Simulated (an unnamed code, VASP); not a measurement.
**Si in VASP and in the unnamed code**

```xyz
12
Lattice="2.5916 1.4963 8.7487 -2.5916 1.4963 8.7487 0.0000 -2.9925 8.7487" Properties=species:S:1:pos:R:3 pbc="T T T"
Si   -1.2745    0.7358    5.6124
Si    0.0000   -1.4716    5.6124
Si    1.2745    0.7358    5.6124
Si    1.2745   -0.7358   20.6337
Si   -1.2745   -0.7358   20.6337
Si    0.0000    1.4716   20.6337
Si   -1.2855    0.7422    9.8227
Si    0.0000   -1.4844    9.8227
Si    1.2855    0.7422    9.8227
Si    1.2855   -0.7422   16.4235
Si   -1.2855   -0.7422   16.4235
Si    0.0000    1.4844   16.4235
```

Alike in both runs: functional PBE; k mesh 9 × 9 × 9; occupations gaussian, width 0.1 eV; no spin polarisation.

The unnamed code relaxed the structure, and its values are those at the end. VASP's run is a single point on that final structure, the one shown.

|  | VASP | unnamed code |
| --- | --- | --- |
| version | VASP 6.6.1 | unnamed code |
| potentials or method | VASP PAW PBE potentials, release 64 (Si) | scalar-relativistic, plane waves, PAW |
| plane-wave cutoff (eV) | 520 | 420 |
| valence electrons in the cell | 48 | 48 |

|  | VASP | unnamed code | unnamed code less VASP |
| --- | --- | --- | --- |
| gap on the k mesh at the Fermi level (eV) | none | none | - |
| pressure (GPa) | -0.1 | 0.0 | +0.06 |

A gap of «none» marks a metal or a gap that the smearing closes. With one functional, cell and mesh, what is left measures potentials, basis and numerics.
